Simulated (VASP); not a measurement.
Runs of VASP 6.6.1 on ZnSe. The structure is that of space group F-43m (No. 216), or close to it. The cells are those of the table. 

```csv
level,cell,share of exact exchange,gap on the mesh (eV),pressure (GPa)
r2SCANh,"a = 4.060 Å, angles 60.0°, 2 atoms",0.1,(a),(b)
r2SCANh,"a = 3.981 Å, angles 60.0°, 2 atoms",0.1,2.60,(c)
PBE0,"a = 3.953 Å, angles 60.0°, 2 atoms",0.25,3.33,4.2
PBE0,"a = 3.981 Å, angles 60.0°, 2 atoms",0.25,3.23,2.6
r2SCAN50,"a = 4.086 Å, angles 60.0°, 2 atoms",0.5,4.83,-4.1
```

Alike in all rows: task single point; potentials or basis VASP PAW PBE potentials, release 64 (Se, Zn); no spin polarisation; k mesh 4 × 4 × 4; cutoff (eV) 520; smearing fermi-dirac 0.05 eV.

Task: Fill in the values left out.

Result: (a) 2.33; (b) -2.3; (c) 1.6.

Caveats: all runs use coarse meshes; the PAW data sets were made with another functional, which shifts forces and pressure a little.

A k mesh can miss the band edges, and the runs leave out spin-orbit coupling on Se.

Time and hardware: 5 timed runs behind this (inputs of 2 atoms) took 3.8 to 10 min of wall time each (median 5.3 min), on one MPI rank of Intel Xeon Platinum 8259CL (Skylake/Cascade Lake) or Intel Xeon Platinum 8488C (Sapphire Rapids). The hosts were shared with other jobs.
